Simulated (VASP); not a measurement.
# MnAlC4N4 (P4/mmm) in VASP: notebook

The runs below take MnAlC4N4 through single point, with PBE.

Program: VASP 6.6.1. These are calculated values, not measurements. Logs are shortened: lines on timing, memory, paths and dates and some standing lists are left out, and cuts for length are marked.

## Step 1: The cell of the first run

Symmetry: P4/mmm, No. 123, tetragonal system. Conventional cell: a = 7.177 Å, b = 7.177 Å, c = 4.284 Å, α = 90.00°, β = 90.00°, γ = 90.00°. Mn (site symmetry 4/mmm) has 4 N at 2.03 Å within 2.7 Å. Within 2.5 Å of Al (site symmetry 4/mmm) lie 4 C at 1.87 Å. Within 1.6 Å of C (site symmetry m2m) lie 1 N at 1.17 Å. N (site symmetry m2m) has 1 C at 1.17 Å within 1.6 Å.

## Step 2: Single point, PBE, collinear spin, ferromagnetic start

File INCAR:

```
  PREC = Accurate
  ENCUT = 520
  EDIFF = 1E-6
  ISMEAR = 0
  SIGMA = 0.1
  LREAL = F
  LASPH = T
  NELM = 150
  ALGO = Normal
  ISIF = 2
  LWAVE = F
  LCHARG = F
  ISPIN = 2
  MAGMOM = 4 0 0 0 0 0 0 0 0 0
  LORBIT = 11
  LMAXMIX = 4
  GGA = PE
  NBANDS = 41
  KPAR = 2
```

File KPOINTS:

```
Automatic mesh
0
Gamma
  4 4 4
```

File POSCAR:

```
MnAlC4N4
1.0
    7.1771338300      0.0000000000      0.0000000000
    0.0000000000      7.1771338300      0.0000000000
    0.0000000000      0.0000000000      4.2839116400
Mn Al C N
1 1 4 4
Direct
    0.5000000000      0.5000000000      0.0000000000
    0.0000000000      0.0000000000      0.0000000000
    0.1847290600      0.8152709400      0.0000000000
    0.8152709400      0.1847290600      0.0000000000
    0.1847290600      0.1847290600      0.0000000000
    0.8152709400      0.8152709400      0.0000000000
    0.3000000000      0.7000000000      0.0000000000
    0.7000000000      0.3000000000      0.0000000000
    0.3000000000      0.3000000000      0.0000000000
    0.7000000000      0.7000000000      0.0000000000
```

Potentials or basis: VASP PAW PBE potentials, release 64 (Mn_pv, Al, C, N).

On the command line:

```console
cat potpaw_PBE.64/Mn_pv/POTCAR potpaw_PBE.64/Al/POTCAR potpaw_PBE.64/C/POTCAR potpaw_PBE.64/N/POTCAR > POTCAR
mpirun -np 2 vasp_std > vasp.out
```

OUTCAR:

```text
PREC = Accurate
   ENCUT = 520
   EDIFF = 1E-6
   ISMEAR = 0
   LREAL = F
   LASPH = T
   NELM = 150
   ISIF = 2
   ISPIN = 2
   LORBIT = 11
   GGA = PE

 ion  position               nearest neighbor table
   1  0.500  0.500  0.000-   7 2.03   8 2.03   9 2.03  10 2.03
   2  0.000  0.000  0.000-   3 1.87   4 1.87   5 1.87   6 1.87
   3  0.185  0.815  0.000-   7 1.17   2 1.87
   4  0.815  0.185  0.000-   8 1.17   2 1.87
   5  0.185  0.185  0.000-   9 1.17   2 1.87
   6  0.815  0.815  0.000-  10 1.17   2 1.87
   7  0.300  0.700  0.000-   3 1.17   1 2.03
   8  0.700  0.300  0.000-   4 1.17   1 2.03
   9  0.300  0.300  0.000-   5 1.17   1 2.03
  10  0.700  0.700  0.000-   6 1.17   1 2.03

  LATTYP: Found a simple tetragonal cell.
 ALAT       =     7.1771338300
 C/A-ratio  =     0.5968833439

  Lattice vectors:

 A1 = (   7.1771338300,   0.0000000000,   0.0000000000)
 A2 = (   0.0000000000,   7.1771338300,   0.0000000000)
 A3 = (   0.0000000000,   0.0000000000,   4.2839116400)

Analysis of symmetry for initial positions (statically):
=====================================================================
 Subroutine PRICEL returns:
 Original cell was already a primitive cell.

 Routine SETGRP: Setting up the symmetry group for a
 simple tetragonal supercell.

 Subroutine GETGRP returns: Found 16 space group operations
 (whereof 16 operations were pure point group operations)
 out of a pool of 16 trial point group operations.

The static configuration has the point symmetry D_4h.

Analysis of symmetry for dynamics (positions and initial velocities):
=====================================================================
 Subroutine PRICEL returns:
 Original cell was already a primitive cell.

 Routine SETGRP: Setting up the symmetry group for a
 simple tetragonal supercell.

 Subroutine GETGRP returns: Found 16 space group operations
 (whereof 16 operations were pure point group operations)
 out of a pool of 16 trial point group operations.

The dynamic configuration has the point symmetry D_4h.

Analysis of structural, dynamic, and magnetic symmetry:
=====================================================================
 Subroutine PRICEL returns:
 Original cell was already a primitive cell.

 Routine SETGRP: Setting up the symmetry group for a
 simple tetragonal supercell.

 Subroutine GETGRP returns: Found 16 space group operations
 (whereof 16 operations were pure point group operations)
 out of a pool of 16 trial point group operations.

The overall configuration has the point symmetry D_4h.

 Subroutine INISYM returns: Found 16 space group operations
 (whereof 16 operations are pure point group operations),
 and found     1 'primitive' translations

----------------------------------------------------------------------------------------

                                     Primitive cell

  volume of cell :     220.6696

  direct lattice vectors                    reciprocal lattice vectors
     7.177133830  0.000000000  0.000000000     0.139331385  0.000000000  0.000000000
     0.000000000  7.177133830  0.000000000     0.000000000  0.139331385  0.000000000
     0.000000000  0.000000000  4.283911640     0.000000000  0.000000000  0.233431519

  length of vectors
     7.177133830  7.177133830  4.283911640     0.139331385  0.139331385  0.233431519

  position of ions in fractional coordinates (direct lattice)
     0.500000000  0.500000000  0.000000000
     0.000000000  0.000000000  0.000000000
     0.184729060  0.815270940  0.000000000
     0.815270940  0.184729060  0.000000000
     0.184729060  0.184729060  0.000000000
     0.815270940  0.815270940  0.000000000
     0.300000000  0.700000000  0.000000000
     0.700000000  0.300000000  0.000000000
     0.300000000  0.300000000  0.000000000
     0.700000000  0.700000000  0.000000000

  ion indices of the primitive-cell ions
   primitive index   ion index
                 1           1
                 2           2
                 3           3
                 4           4
                 5           5
                 6           6
                 7           7
                 8           8
                 9           9
                10          10

----------------------------------------------------------------------------------------

 KPOINTS: Automatic mesh

Automatic generation of k-mesh.
 Grid dimensions read from file:
 generate k-points for:    4    4    4

 Generating k-lattice:

  Cartesian coordinates                     Fractional coordinates (reciprocal lattice)
     0.034832846  0.000000000  0.000000000     0.250000000  0.000000000  0.000000000
     0.000000000  0.034832846  0.000000000     0.000000000  0.250000000  0.000000000
     0.000000000  0.000000000  0.058357880     0.000000000  0.000000000  0.250000000

  Length of vectors
     0.034832846  0.034832846  0.058357880

  Shift w.r.t. Gamma in fractional coordinates (k-lattice)
     0.000000000  0.000000000  0.000000000

 Subroutine IBZKPT returns following result:
 ===========================================

 Found     18 irreducible k-points:

 Following reciprocal coordinates:
            Coordinates               Weight
  0.000000  0.000000  0.000000      1.000000
  0.250000  0.000000  0.000000      4.000000
  0.500000  0.000000  0.000000      2.000000
  0.250000  0.250000  0.000000      4.000000
  0.500000  0.250000  0.000000      4.000000
  0.500000  0.500000  0.000000      1.000000
[... 10 lines left out ...]
  0.500000  0.250000  0.500000      4.000000
  0.500000  0.500000  0.500000      1.000000
   k-points           NKPTS =     18   k-points in BZ     NKDIM =     18   number of bands    NBANDS=     41
   number of dos      NEDOS =    301   number of ions     NIONS =     10
   total plane-waves  NPLWV =  93312
   dimension x,y,z NGX =    54 NGY =   54 NGZ =   32
   dimension x,y,z NGXF=   108 NGYF=  108 NGZF=   64
   ions per type =               1   1   4   4
   NGX,Y,Z   is equivalent  to a cutoff of  12.51, 12.51, 12.42 a.u.
   NGXF,Y,Z  is equivalent  to a cutoff of  25.02, 25.02, 24.84 a.u.
 SYSTEM =  unknown system
   PREC   = accura    normal or accurate (medium, high low for compatibility)
   ISTART =      0    job   : 0-new  1-cont  2-samecut
   ICHARG =      2    charge: 1-file 2-atom 10-const
   ISPIN  =      2    spin polarized calculation?
   LNONCOLLINEAR =      F non collinear calculations
   LSORBIT =      F    spin-orbit coupling
   LASPH  =      T    aspherical Exc in radial PAW
   ENCUT  =  520.0 eV  38.22 Ry    6.18 a.u.  13.34 13.34  7.97*2*pi/ulx,y,z
   NELM   =    150;   NELMIN=  2; NELMDL= -5     # of ELM steps
   EDIFF  = 0.1E-05   stopping-criterion for ELM
   LREAL  =      F    real-space projection
   EDIFFG = 0.1E-04   stopping-criterion for IOM
   NSW    =      0    number of steps for IOM
   IBRION =     -1    ionic relax: 0-MD 1-quasi-New 2-CG
   NFREE  =      0    steps in history (QN), initial steepest desc. (CG)
   ISIF   =      2    stress and relaxation
   ISYM   =      2    0-nonsym 1-usesym 2-fastsym
   POTIM  = 0.5000    time-step for ionic-motion
   TEBEG  =    0.0;   TEEND  =   0.0 temperature during run
   PSTRESS=    0.0 pullay stress
   NELECT =      52.0000    total number of electrons
   NUPDOWN=      -1.0000    fix difference up-down
   EMIN   =  10.00;   EMAX   =-10.00  energy-range for DOS
   EFERMI =   0.00;   METHOD = LEGACY
   ISMEAR =     0;   SIGMA  =   0.10  broadening in eV -4-tet -1-fermi 0-gaus
   EFERMI_NEDOS =   21; number of points for ismear=-14 and -15
   IALGO  =     38    algorithm
   IMIX   =      4    mixing-type and parameters
     AMIX     =   0.40;   BMIX     =  1.00
     AMIX_MAG =   1.60;   BMIX_MAG =  1.00
  volume/ion in A,a.u.               =      22.07       148.92
  Fermi-wavevector in a.u.,A,eV,Ry     =   1.011180  1.910853 13.911749  1.022485
  Thomas-Fermi vector in A             =   2.144214
   LORBIT       =     11    0 simple, 1 ext, 2 COOP (PROOUT), +10 PAW based schemes
   GGA     = PE    functional components
   LHFCALC =     F    Hartree Fock is set to
   AEXX    =    0.0000 exact exchange contribution
   IVDW    =     0    specifies the selected vdW correction
   LEPSILON=     F    determine dielectric tensor
   LRPA    =     F    only Hartree local field effects (RPA)
 spin polarized calculation
 Gauss-broadening in eV      SIGMA  =   0.10
  energy-cutoff  :      520.00
  volume of cell :      220.67
 maximum number of plane-waves:      5962
 NGX is ok and might be reduce to    54

 number of electron      52.0000036 magnetization       2.4894754

 Free energy of the ion-electron system (eV)
  ---------------------------------------------------
  ext. energy  EPLUGINS =         0.00000000
  ---------------------------------------------------
  free energy    TOTEN  =       -78.86455524 eV

  energy without entropy =      -78.84411572  energy(sigma->0) =      -78.85433548

 E-fermi :   0.0956     XC(G=0):  -6.6798

 val. band max:        0.0880054232   @ k =   0.2500   0.0000   0.0000
 cond. band min:       0.1156542805   @ k =   0.5000   0.2500   0.0000
 fundamental gap:      0.0276488573
 Fermi energy:         0.0956226702

 spin component 1

 k-point     1 :       0.0000    0.0000    0.0000
  band No.  band energies     occupation
      1     -50.4515      1.00000
      2     -49.7292      1.00000
      3     -49.7292      1.00000
      4     -18.7688      1.00000
      5     -18.5993      1.00000
      6     -18.5993      1.00000
[... 30 lines left out ...]
     37       4.5269      0.00000
     38       5.3849      0.00000
[... 695 lines left out ...]
     37       5.5253      0.00000
     38       6.0840      0.00000
 Fermi energy:         0.0956226702

 spin component 2

 k-point     1 :       0.0000    0.0000    0.0000
  band No.  band energies     occupation
      1     -47.3908      1.00000
      2     -47.3907      1.00000
      3     -46.7485      1.00000
      4     -18.7942      1.00000
      5     -18.6259      1.00000
      6     -18.6259      1.00000
[... 30 lines left out ...]
     37       4.4966      0.00000
     38       6.0872      0.00000
[... 695 lines left out ...]
     37       5.8663      0.00000
     38       6.1396      0.00000
 [bands above 38 left out]

------------------------ aborting loop because EDIFF is reached ----------------------------------------

  FORCE on cell =-STRESS in cart. coord.  units (eV):
  Direction    XX          YY          ZZ          XY          YZ          ZX
  --------------------------------------------------------------------------------------
  -------------------------------------------------------------------------------------
  Total        3.9072811      3.9072811     -0.7691434      0.0000000     -0.0000000      0.0000000
  in kB       28.3689097     28.3689097     -5.5843844      0.0000000     -0.0000000      0.0000000
  external PRESSURE =      17.0511450 kB  Pullay stress =       0.0000000 kB

 VOLUME and BASIS-vectors are now :
 -----------------------------------------------------------------------------
  energy-cutoff  :      520.00
  volume of cell :      220.67
      direct lattice vectors                 reciprocal lattice vectors
     7.177133830  0.000000000  0.000000000     0.139331385  0.000000000  0.000000000
     0.000000000  7.177133830  0.000000000     0.000000000  0.139331385  0.000000000
     0.000000000  0.000000000  4.283911640     0.000000000  0.000000000  0.233431519

 POSITION                                       TOTAL-FORCE (eV/Angst)
 -----------------------------------------------------------------------------------
      3.58857      3.58857      0.00000         0.000000      0.000000      0.000000
      0.00000      0.00000      0.00000         0.000000      0.000000      0.000000
      1.32583      5.85131      0.00000         1.073014     -1.073014      0.000000
      5.85131      1.32583      0.00000        -1.073014      1.073014     -0.000000
      1.32583      1.32583      0.00000         1.073014      1.073014      0.000000
      5.85131      5.85131      0.00000        -1.073014     -1.073014      0.000000
      2.15314      5.02399      0.00000         1.397489     -1.397489      0.000000
      5.02399      2.15314      0.00000        -1.397489      1.397489     -0.000000
      2.15314      2.15314      0.00000         1.397489      1.397489     -0.000000
      5.02399      5.02399      0.00000        -1.397489     -1.397489      0.000000
 -----------------------------------------------------------------------------------
    total drift:                                0.000000      0.000000      0.000000

  FREE ENERGIE OF THE ION-ELECTRON SYSTEM (eV)
  ---------------------------------------------------
  free  energy   TOTEN  =       -78.8645552439 eV

  energy  without entropy=      -78.8441157241  energy(sigma->0) =      -78.85433548

 total charge

# of ion       s       p       d       tot
------------------------------------------
    1        0.244   6.228   4.996  11.468
    2        0.362   0.508   0.000   0.871
    3        0.973   1.678   0.000   2.651
    4        0.973   1.678   0.000   2.651
    5        0.973   1.678   0.000   2.651
    6        0.973   1.678   0.000   2.651
    7        1.297   2.579   0.000   3.876
    8        1.297   2.579   0.000   3.876
    9        1.297   2.579   0.000   3.876
   10        1.297   2.579   0.000   3.876
--------------------------------------------------
tot          9.684  23.766   4.996  38.446

 magnetization (x)

# of ion       s       p       d       tot
------------------------------------------
    1        0.039   0.014   2.585   2.638
    2       -0.002  -0.028   0.000  -0.030
    3        0.000   0.004   0.000   0.004
    4        0.000   0.004   0.000   0.004
    5        0.000   0.004   0.000   0.004
    6        0.000   0.004   0.000   0.004
    7       -0.006  -0.036   0.000  -0.042
    8       -0.006  -0.036   0.000  -0.042
    9       -0.006  -0.036   0.000  -0.042
   10       -0.006  -0.036   0.000  -0.042
--------------------------------------------------
tot          0.014  -0.145   2.585   2.455
```

Run time: 2.6 min. Hardware: 2 MPI ranks of Intel Xeon Platinum 8488C (Sapphire Rapids), shared host; peak memory 0.5 GiB.

Results:

| Quantity | Value |
| --- | --- |
| Free energy | -78.8646 eV |
| Pressure | 1.7 GPa |
| Largest force | 1.976 eV/Å |
| Net moment | 2.49 μB per cell |
| Site moments | Mn +2.64; Al -0.03; C +0.00; N -0.04 μB |
| Valence electrons inside the program's atomic spheres | Mn 11.47; Al 0.87; C 2.65; N 3.88 |

Forces in eV/Å, atoms in the order of the input:
```
Mn   0.000  0.000  0.000
Al   0.000  0.000  0.000
C    1.073 -1.073  0.000
C   -1.073  1.073  0.000
C    1.073  1.073  0.000
C   -1.073 -1.073  0.000
N    1.397 -1.397  0.000
N   -1.397  1.397  0.000
N    1.397  1.397  0.000
N   -1.397 -1.397  0.000
```

Stress tensor (GPa, compression positive):
```
 2.84  0.00  0.00
 0.00  2.84  0.00
 0.00  0.00 -0.56
```

Caveat: the k points lie up to 0.37 Å⁻¹ apart; a cell with one magnetic atom can't hold antiferromagnetic order, which such compounds often take; forces of over 1 eV/Å act on the atoms, so gaps and moduli don't describe the material at rest. With open d or f shells a metallic result of PBE can be an artefact of self-interaction; +U or a hybrid may open a gap.

## Step 3: Single point, PBE, collinear spin, ferromagnetic start

This run uses another cell than the first one, of 17.35 Å³/atom.

File INCAR:

```
PREC = Accurate ; ENCUT = 520
EDIFF = 1E-6 ; ISMEAR = 0
SIGMA = 0.1 ; LREAL = F
LASPH = T ; NELM = 150
ALGO = Normal ; ISIF = 2
LWAVE = F ; LCHARG = T
ISPIN = 2 ; MAGMOM = 2.47 0 0 0 0 0 0 0 0 0
LORBIT = 11 ; LMAXMIX = 4
GGA = PE ; LVHAR = T
NBANDS = 41 ; KPAR = 2
```

File KPOINTS:

```
Automatic mesh
0
Gamma
  4 4 6
```

File POSCAR:

```
MnAlC4N4
1.0
    7.1906842947      0.0000000000      0.0000000000
    0.0000000000      7.1906842947      0.0000000000
    0.0000000000      0.0000000000      3.3560927967
Mn Al C N
1 1 4 4
Direct
    0.5000000000      0.5000000000      0.0000000000
    0.0000000000      0.0000000000      0.0000000000
    0.1969678041      0.8030321959      0.0000000000
    0.8030321959      0.1969678041      0.0000000000
    0.1969678041      0.1969678041      0.0000000000
    0.8030321959      0.8030321959      0.0000000000
    0.3120527748      0.6879472252      0.0000000000
    0.6879472252      0.3120527748      0.0000000000
    0.3120527748      0.3120527748      0.0000000000
    0.6879472252      0.6879472252      0.0000000000
```

Potentials or basis: VASP PAW PBE potentials, release 64 (Mn_pv, Al, C, N).

On the command line:

```console
cat potpaw_PBE.64/Mn_pv/POTCAR potpaw_PBE.64/Al/POTCAR potpaw_PBE.64/C/POTCAR potpaw_PBE.64/N/POTCAR > POTCAR
mpirun -np 2 vasp_std > vasp.out
```

Wall time 2.7 min (2 MPI ranks of Intel Xeon Platinum 8488C (Sapphire Rapids), shared host); peak memory 0.48 GiB.

Results (log left out):

```yaml
Free_energy: -80.0083 eV
Pressure: 0.4 GPa
Largest_force: 0.363 eV/Å
Net_moment: 2.99 μB per cell
Site_moments: Mn +2.72; Al +0.01; C +0.03; N -0.03 μB
Valence_electrons_inside_the_program's_atomic_spheres: Mn 11.70; Al 0.75; C 2.60; N 3.91
```

Forces in eV/Å, atoms in the order of the input:
```
Mn   0.000  0.000  0.000
Al   0.000  0.000  0.000
C   -0.257  0.257  0.000
C    0.257 -0.257  0.000
C   -0.257 -0.257  0.000
C    0.257  0.257  0.000
N    0.223 -0.223  0.000
N   -0.223  0.223  0.000
N    0.223  0.223  0.000
N   -0.223 -0.223  0.000
```

Stress tensor (GPa, compression positive):
```
 0.72  0.00  0.00
 0.00  0.72  0.00
 0.00  0.00 -0.23
```

Levels at points of the mesh, in eV from the Fermi level:
Spin up:
```tsv
k point	band 24	band 25	band 26	band 27	band 28	band 29	band 30	band 31
(0.00, 0.00, 0.00)	-2.43	-2.33	-1.85	-1.85	1.65	2.09	2.27	2.64
(0.50, 0.00, 0.00)	-2.42	-1.93	-1.92	-1.81	1.56	1.91	2.44	3.23
(0.50, 0.50, 0.00)	-2.42	-1.85	-1.85	-1.77	1.26	2.61	2.73	3.11
(0.00, 0.00, 0.50)	-2.33	-2.33	-2.19	-1.53	-0.84	1.74	2.37	2.37
(0.50, 0.00, 0.50)	-2.73	-2.21	-1.85	-0.83	-0.51	0.75	1.64	2.26
(0.50, 0.50, 0.50)	-2.32	-2.32	-1.72	-0.92	-0.81	1.53	1.54	2.40
```
Spin down:
```tsv
k point	band 22	band 23	band 24	band 25	band 26	band 27
(0.00, 0.00, 0.00)	-3.76	-3.75	-0.63	-0.60	0.95	0.95
(0.50, 0.00, 0.00)	-3.85	-3.67	-0.60	0.03	0.81	1.02
(0.50, 0.50, 0.00)	-4.07	-3.96	-0.59	0.28	0.95	0.95
(0.00, 0.00, 0.50)	-3.72	-3.63	-1.35	-0.40	0.08	0.08
(0.50, 0.00, 0.50)	-3.73	-3.38	-1.41	0.14	0.39	0.99
(0.50, 0.50, 0.50)	-3.87	-3.73	-0.80	0.10	0.10	0.34
```

Caveat: a cell with one magnetic atom can't hold antiferromagnetic order, which such compounds often take. With open d or f shells a metallic result of PBE can be an artefact of self-interaction; +U or a hybrid may open a gap.
